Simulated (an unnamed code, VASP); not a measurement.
**One calculation of YTeAu, two programs**

INCAR

```
SYSTEM = YTeAu
ALGO = Normal
EDIFF = 1E-6
EDIFFG = -0.04
ENCUT = 600
GGA = PE
IBRION = 2
ISIF = 3
ISMEAR = 0
LASPH = .True.
LCHARG = .False.
LREAL = .False.
LWAVE = .False.
NELM = 80
NSW = 90
PREC = Accurate
SIGMA = 0.1
```

File KPOINTS:

```
k-points
0
Gamma
  4 4 4
  0 0 0
```

POSCAR

```
YTeAu
1.0
    3.9828010500      0.0000000000      0.0000000000
    0.0000000000      3.9828010500      0.0000000000
    0.0000000000      0.0000000000      4.8524829400
Y Te Au
1 1 1
Direct
    0.5000000000      0.5000000000      0.5000000000
    0.5000000000      0.5000000000      0.0000000000
    0.0000000000      0.0000000000      0.5000000000
```

Input for the unnamed code:

```yaml
crystal:
  lattice:
    - [3.98280105, 0.0, 0.0]
    - [0.0, 3.98280105, 0.0]
    - [0.0, 0.0, 4.85248294]
  atoms:
    - { symbol: "Y", position: [0.5, 0.5, 0.5] }
    - { symbol: Te, position: [0.5, 0.5, 0.0] }
    - { symbol: Au, position: [0.0, 0.0, 0.5] }
basis:
  ecutwfc: 420
kpoints:
  mp_grid: { grid: [4, 4, 4] }
hamiltonian:
  xc: pbe
scf:
  occupations: { method: gaussian, width: 0.1 }
  lower_state_search: "off"
output:
  forces: true
  stress: true
  eigenvalues: true
relax:
  adjacent_minimum: "off"
  f_tol: 0.04
  max_steps: 70
  cell: { stress_tol: 0.4 }
```

Alike in both runs: task relaxation of cell and atoms; functional PBE; k mesh 4 × 4 × 4; occupations gaussian, width 0.1 eV; no spin polarisation.

|  | VASP | unnamed code |
| --- | --- | --- |
| version | VASP 6.6.1 | unnamed code |
| potentials or method | VASP PAW PBE potentials, release 64 (Y_sv, Te, Au), cutoff 600 eV | scalar-relativistic, plane waves, PAW |
| valence electrons in the cell | 28 | 46 |

|  | VASP | unnamed code | unnamed code less VASP |
| --- | --- | --- | --- |
| gap on the k mesh at the Fermi level, each at its own relaxed structure (eV) | none | none | - |
| relaxed volume (Å³/atom) | 34.10 | 34.00 | -0.094 |
| relaxed cell length with the largest relative difference (Å) | 4.186 | 4.182 | -0.0041 |

A gap of «none» marks a metal or a gap that the smearing closes. VASP's potentials hold 28 valence electrons a cell and the unnamed code's 46, so a difference there can come from the potentials and not from the codes.

The k mesh is coarse, so the values compare programs but aren't converged. Neither program's run includes spin-orbit coupling. Noted on VASP's run: the volume moved by over 15 %.

Time and hardware:

- unnamed code: 14 s of wall time on 1 thread of an Intel Xeon 6975P-C (Granite Rapids), started by `dft run input.yaml --threads 1 --pin off --max-ram 2048MiB --backend cpu --events-out ev --progress --plain --runs-dir out`.

Each run was timed once on a host shared with other jobs, which can slow it. The unnamed code's time covers its whole relaxation, of 9 steps. The unnamed code was a development build. These times show the scale of the cost.
